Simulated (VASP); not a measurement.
# AlIn3N2 (P4/mmm) in VASP: single point with PBE

Aim: the single point of AlIn3N2 with PBE.

Program: VASP 6.6.1. These are calculated values, not measurements. Logs are shortened: lines on timing, memory, paths and dates and some standing lists are left out, and cuts for length are marked.

### 1 The cell of the first run

It takes space group P4/mmm (No. 123, tetragonal). The conventional cell has a = 4.273 Å, b = 4.273 Å, c = 6.552 Å, α = 90.00°, β = 90.00°, γ = 90.00°. Within 4.3 Å of Al (site symmetry 4/mmm) lie 10 In at 3.28 to 3.51 Å and 8 N at 3.91 Å and 4 Al at 4.27 Å. In (site symmetry 4mm) has 4 N at 2.60 Å and 6 In at 2.97 to 3.58 Å and 4 Al at 3.51 Å within 3.6 Å. Within 2.8 Å of In (site symmetry 4/mmm) lie 4 N at 2.14 Å. N (site symmetry mmm) has 6 In at 2.14 to 2.60 Å within 2.8 Å.

The cell was generated, and may not be a known phase.

### 2 Single point, PBE

INCAR

```
  PREC = Accurate
  ENCUT = 600
  EDIFF = 1E-6
  ISMEAR = 0
  SIGMA = 0.15
  LREAL = False
  LASPH = True
  NELM = 120
  ALGO = Normal
  ISIF = 2
  LWAVE = False
  LCHARG = False
  GGA = PE
  NBANDS = 35
  GGA_COMPAT = False
```

KPOINTS

```
Automatic mesh
0
Gamma
  3 3 2
```

POSCAR

```
AlIn3N2
1.0
    4.2726755757      0.0000000000      0.0000000000
    0.0000000000      4.2726755757      0.0000000000
    0.0000000000      0.0000000000      6.5519274115
Al In N
1 3 2
Direct
    0.0000000000      0.0000000000      0.0000000000
    0.5000000000      0.5000000000      0.2734315526
    0.5000000000      0.5000000000      0.7265684474
    0.0000000000      0.0000000000      0.5000000000
    0.0000000000      0.5000000000      0.5000000000
    0.5000000000      0.0000000000      0.5000000000
```

Potentials or basis: VASP PAW PBE potentials, release 64 (Al, In_d, N).

On the command line:

```
> cat potpaw_PBE.64/Al/POTCAR potpaw_PBE.64/In_d/POTCAR potpaw_PBE.64/N/POTCAR > POTCAR
> mpirun -np 1 vasp_std > vasp.out
```

OUTCAR:

```text
PREC = Accurate
   ENCUT = 600
   EDIFF = 1E-6
   ISMEAR = 0
   LREAL = False
   LASPH = True
   NELM = 120
   ISIF = 2
   GGA = PE

 ion  position               nearest neighbor table
   1  0.000  0.000  0.000-   4 3.28   4 3.28   2 3.51   3 3.51   2 3.51   3 3.51   2 3.51   3 3.51
                             2 3.51   3 3.51
   2  0.500  0.500  0.273-   5 2.60   6 2.60   6 2.60   5 2.60   3 2.97   4 3.37   4 3.37   4 3.37
                             4 3.37   1 3.51   1 3.51   1 3.51   1 3.51   3 3.58
   3  0.500  0.500  0.727-   5 2.60   6 2.60   6 2.60   5 2.60   2 2.97   4 3.37   4 3.37   4 3.37
                             4 3.37   1 3.51   1 3.51   1 3.51   1 3.51   2 3.58
   4  0.000  0.000  0.500-   5 2.14   6 2.14   5 2.14   6 2.14   1 3.28   1 3.28   2 3.37   3 3.37
                             3 3.37   2 3.37   3 3.37   2 3.37   2 3.37   3 3.37
   5  0.000  0.500  0.500-   4 2.14   4 2.14   2 2.60   3 2.60   2 2.60   3 2.60
   6  0.500  0.000  0.500-   4 2.14   4 2.14   2 2.60   2 2.60   3 2.60   3 2.60

  LATTYP: Found a simple tetragonal cell.
 ALAT       =     4.2726755757
 C/A-ratio  =     1.5334483734

  Lattice vectors:

 A1 = (   4.2726755757,   0.0000000000,   0.0000000000)
 A2 = (   0.0000000000,   4.2726755757,   0.0000000000)
 A3 = (   0.0000000000,   0.0000000000,   6.5519274115)

Analysis of symmetry for initial positions (statically):
=====================================================================
 Subroutine PRICEL returns:
 Original cell was already a primitive cell.

 Routine SETGRP: Setting up the symmetry group for a
 simple tetragonal supercell.

 Subroutine GETGRP returns: Found 16 space group operations
 (whereof 16 operations were pure point group operations)
 out of a pool of 16 trial point group operations.

The static configuration has the point symmetry D_4h.

Analysis of symmetry for dynamics (positions and initial velocities):
=====================================================================
 Subroutine PRICEL returns:
 Original cell was already a primitive cell.

 Routine SETGRP: Setting up the symmetry group for a
 simple tetragonal supercell.

 Subroutine GETGRP returns: Found 16 space group operations
 (whereof 16 operations were pure point group operations)
 out of a pool of 16 trial point group operations.

The dynamic configuration has the point symmetry D_4h.

 Subroutine INISYM returns: Found 16 space group operations
 (whereof 16 operations are pure point group operations),
 and found     1 'primitive' translations

----------------------------------------------------------------------------------------

                                     Primitive cell

  volume of cell :     119.6104

  direct lattice vectors                    reciprocal lattice vectors
     4.272675576  0.000000000  0.000000000     0.234045385  0.000000000  0.000000000
     0.000000000  4.272675576  0.000000000     0.000000000  0.234045385  0.000000000
     0.000000000  0.000000000  6.551927412     0.000000000  0.000000000  0.152626844

  length of vectors
     4.272675576  4.272675576  6.551927412     0.234045385  0.234045385  0.152626844

  position of ions in fractional coordinates (direct lattice)
     0.000000000  0.000000000  0.000000000
     0.500000000  0.500000000  0.273431553
     0.500000000  0.500000000  0.726568447
     0.000000000  0.000000000  0.500000000
     0.000000000  0.500000000  0.500000000
     0.500000000  0.000000000  0.500000000

  ion indices of the primitive-cell ions
   primitive index   ion index
                 1           1
                 2           2
                 3           3
                 4           4
                 5           5
                 6           6

----------------------------------------------------------------------------------------

 KPOINTS: Automatic mesh

Automatic generation of k-mesh.
 Grid dimensions read from file:
 generate k-points for:    3    3    2

 Generating k-lattice:

  Cartesian coordinates                     Fractional coordinates (reciprocal lattice)
     0.078015128  0.000000000  0.000000000     0.333333333  0.000000000  0.000000000
     0.000000000  0.078015128  0.000000000     0.000000000  0.333333333  0.000000000
     0.000000000  0.000000000  0.076313422     0.000000000  0.000000000  0.500000000

  Length of vectors
     0.078015128  0.078015128  0.076313422

  Shift w.r.t. Gamma in fractional coordinates (k-lattice)
     0.000000000  0.000000000  0.000000000

 Subroutine IBZKPT returns following result:
 ===========================================

 Found      6 irreducible k-points:

 Following reciprocal coordinates:
            Coordinates               Weight
  0.000000  0.000000  0.000000      1.000000
  0.333333  0.000000  0.000000      4.000000
  0.333333  0.333333  0.000000      4.000000
  0.000000  0.000000  0.500000      1.000000
  0.333333  0.000000  0.500000      4.000000
  0.333333  0.333333  0.500000      4.000000
   k-points           NKPTS =      6   k-points in BZ     NKDIM =      6   number of bands    NBANDS=     35
   number of dos      NEDOS =    301   number of ions     NIONS =      6
   total plane-waves  NPLWV =  69984
   dimension x,y,z NGX =    36 NGY =   36 NGZ =   54
   dimension x,y,z NGXF=    72 NGYF=   72 NGZF=  108
   ions per type =               1   3   2
   NGX,Y,Z   is equivalent  to a cutoff of  14.01, 14.01, 13.70 a.u.
   NGXF,Y,Z  is equivalent  to a cutoff of  28.01, 28.01, 27.40 a.u.
 SYSTEM =  unknown system
   PREC   = accura    normal or accurate (medium, high low for compatibility)
   ISTART =      0    job   : 0-new  1-cont  2-samecut
   ICHARG =      2    charge: 1-file 2-atom 10-const
   ISPIN  =      1    spin polarized calculation?
   LNONCOLLINEAR =      F non collinear calculations
   LSORBIT =      F    spin-orbit coupling
   LASPH  =      T    aspherical Exc in radial PAW
   ENCUT  =  600.0 eV  44.10 Ry    6.64 a.u.   8.53  8.53 13.09*2*pi/ulx,y,z
   NELM   =    120;   NELMIN=  2; NELMDL= -5     # of ELM steps
   EDIFF  = 0.1E-05   stopping-criterion for ELM
   LREAL  =      F    real-space projection
   EDIFFG = 0.1E-04   stopping-criterion for IOM
   NSW    =      0    number of steps for IOM
   IBRION =     -1    ionic relax: 0-MD 1-quasi-New 2-CG
   NFREE  =      0    steps in history (QN), initial steepest desc. (CG)
   ISIF   =      2    stress and relaxation
   ISYM   =      2    0-nonsym 1-usesym 2-fastsym
   POTIM  = 0.5000    time-step for ionic-motion
   TEBEG  =    0.0;   TEEND  =   0.0 temperature during run
   PSTRESS=    0.0 pullay stress
   NELECT =      52.0000    total number of electrons
   NUPDOWN=      -1.0000    fix difference up-down
   EMIN   =  10.00;   EMAX   =-10.00  energy-range for DOS
   EFERMI =   0.00;   METHOD = LEGACY
   ISMEAR =     0;   SIGMA  =   0.15  broadening in eV -4-tet -1-fermi 0-gaus
   EFERMI_NEDOS =   21; number of points for ismear=-14 and -15
   IALGO  =     38    algorithm
   IMIX   =      4    mixing-type and parameters
     AMIX     =   0.40;   BMIX     =  1.00
     AMIX_MAG =   1.60;   BMIX_MAG =  1.00
  volume/ion in A,a.u.               =      19.94       134.53
  Fermi-wavevector in a.u.,A,eV,Ry     =   1.240185  2.343609 20.926545  1.538058
  Thomas-Fermi vector in A             =   2.374636
   LORBIT       =      0    0 simple, 1 ext, 2 COOP (PROOUT), +10 PAW based schemes
   GGA     = PE    functional components
   LHFCALC =     F    Hartree Fock is set to
   AEXX    =    0.0000 exact exchange contribution
   IVDW    =     0    specifies the selected vdW correction
   LEPSILON=     F    determine dielectric tensor
   LRPA    =     F    only Hartree local field effects (RPA)
 non-spin polarized calculation
 Gauss-broadening in eV      SIGMA  =   0.15
  energy-cutoff  :      600.00
  volume of cell :      119.61
 maximum number of plane-waves:      4000
 NGX is ok and might be reduce to    36

 number of electron      52.0000009 magnetization

 Free energy of the ion-electron system (eV)
  ---------------------------------------------------
  ext. energy  EPLUGINS =         0.00000000
  ---------------------------------------------------
  free energy    TOTEN  =       -23.65756502 eV

  energy without entropy =      -23.64051637  energy(sigma->0) =      -23.64904069

 E-fermi :   6.2232     XC(G=0):  -9.9970

 val. band max:        6.2143144876   @ k =   0.0000   0.0000   0.5000
 cond. band min:       6.3435069157   @ k =   0.3333   0.3333   0.0000
 fundamental gap:      0.1291924281
 Fermi energy:         6.2231847336

 k-point     1 :       0.0000    0.0000    0.0000
  band No.  band energies     occupation
      1      -9.4593      2.00000
      2      -9.4133      2.00000
      3      -8.3270      2.00000
      4      -8.1923      2.00000
      5      -8.1923      2.00000
      6      -8.1225      2.00000
[... 27 lines left out ...]
     34      10.5874      0.00000
     35      14.2226      0.00000

 k-point     2 :       0.3333    0.0000    0.0000
  band No.  band energies     occupation
      1      -9.4627      2.00000
      2      -8.7804      2.00000
      3      -8.3258      2.00000
      4      -8.2412      2.00000
      5      -8.1093      2.00000
      6      -8.0887      2.00000
[... 27 lines left out ...]
     34      11.5241      0.00000
     35      12.6880      0.00000

 k-point     3 :       0.3333    0.3333    0.0000
  band No.  band energies     occupation
      1      -8.8899      2.00000
      2      -8.8493      2.00000
      3      -8.3254      2.00000
      4      -8.1256      2.00000
      5      -8.1204      2.00000
      6      -8.1011      2.00000
[... 27 lines left out ...]
     34      12.6077      0.00000
     35      13.1270      0.00000

 k-point     4 :       0.0000    0.0000    0.5000
  band No.  band energies     occupation
      1      -9.4554      2.00000
      2      -9.4125      2.00000
      3      -8.2480      2.00000
      4      -8.1626      2.00000
      5      -8.1626      2.00000
      6      -8.1192      2.00000
[... 27 lines left out ...]
     34      11.4802      0.00000
     35      12.1906      0.00000

 k-point     5 :       0.3333    0.0000    0.5000
  band No.  band energies     occupation
      1      -9.4605      2.00000
      2      -8.7762      2.00000
      3      -8.2454      2.00000
      4      -8.2158      2.00000
      5      -8.1133      2.00000
      6      -8.0838      2.00000
[... 27 lines left out ...]
     34      11.2731      0.00000
     35      12.1830      0.00000

 k-point     6 :       0.3333    0.3333    0.5000
  band No.  band energies     occupation
      1      -8.8847      2.00000
      2      -8.8406      2.00000
      3      -8.2421      2.00000
      4      -8.1170      2.00000
      5      -8.1090      2.00000
      6      -8.0985      2.00000
[... 27 lines left out ...]
     34      11.7430      0.00000
     35      12.2990      0.00000

------------------------ aborting loop because EDIFF is reached ----------------------------------------

  FORCE on cell =-STRESS in cart. coord.  units (eV):
  Direction    XX          YY          ZZ          XY          YZ          ZX
  --------------------------------------------------------------------------------------
  -------------------------------------------------------------------------------------
  Total        0.5957416      0.5957416     -0.4481455      0.0000000      0.0000000      0.0000000
  in kB        7.9799397      7.9799397     -6.0028951      0.0000000      0.0000000      0.0000000
  external PRESSURE =       3.3189948 kB  Pullay stress =       0.0000000 kB

 VOLUME and BASIS-vectors are now :
 -----------------------------------------------------------------------------
  energy-cutoff  :      600.00
  volume of cell :      119.61
      direct lattice vectors                 reciprocal lattice vectors
     4.272675576  0.000000000  0.000000000     0.234045385  0.000000000  0.000000000
     0.000000000  4.272675576  0.000000000     0.000000000  0.234045385  0.000000000
     0.000000000  0.000000000  6.551927412     0.000000000  0.000000000  0.152626844

 POSITION                                       TOTAL-FORCE (eV/Angst)
 -----------------------------------------------------------------------------------
      0.00000      0.00000      0.00000        -0.000000     -0.000000      0.000000
      2.13634      2.13634      1.79150         0.000000      0.000000      0.032072
      2.13634      2.13634      4.76042        -0.000000      0.000000     -0.032072
      0.00000      0.00000      3.27596        -0.000000     -0.000000      0.000000
      0.00000      2.13634      3.27596        -0.000000     -0.000000      0.000000
      2.13634      0.00000      3.27596        -0.000000     -0.000000      0.000000
 -----------------------------------------------------------------------------------
    total drift:                                0.000000      0.000000      0.000000

  FREE ENERGIE OF THE ION-ELECTRON SYSTEM (eV)
  ---------------------------------------------------
  free  energy   TOTEN  =       -23.6575650179 eV

  energy  without entropy=      -23.6405163712  energy(sigma->0) =      -23.64904069
```

Run time: 41 s. Hardware: 1 thread of Intel Xeon 8481C, shared host; peak memory 0.25 GiB.

Results:

```
Free energy            : -23.6576 eV
Pressure               : 0.3 GPa
Largest force          : 0.032 eV/Å
Band gap on the k mesh : zero (bands 26 and 27 overlap by 0.77 eV)
```

Forces on the atoms (eV/Å):
```
Al   0.000  0.000  0.000
In   0.000  0.000  0.032
In   0.000  0.000 -0.032
In   0.000  0.000  0.000
N    0.000  0.000  0.000
N    0.000  0.000  0.000
```

Levels at points of the mesh, in eV from the Fermi level:
| k point | band 23 | band 24 | band 25 | band 26 | band 27 | band 28 | band 29 | band 30 |
| --- | --- | --- | --- | --- | --- | --- | --- | --- |
| (0.00, 0.00, 0.00) | -1.39 | -1.39 | -1.35 | 0.34 | 0.41 | 1.63 | 1.63 | 2.17 |
| (0.00, 0.00, 0.50) | -1.38 | -1.36 | -1.36 | -0.63 | -0.01 | 0.99 | 0.99 | 2.68 |

Caveat: the k points lie up to 0.49 Å⁻¹ apart, too coarse for converged energies and pressures of a metal; semilocal functionals underestimate gaps, and a narrow one can read as zero; spin-orbit coupling is left out, which moves the levels of the heavy elements.

The gap in the log of VASP goes by the Fermi energy; the results here count the filled bands.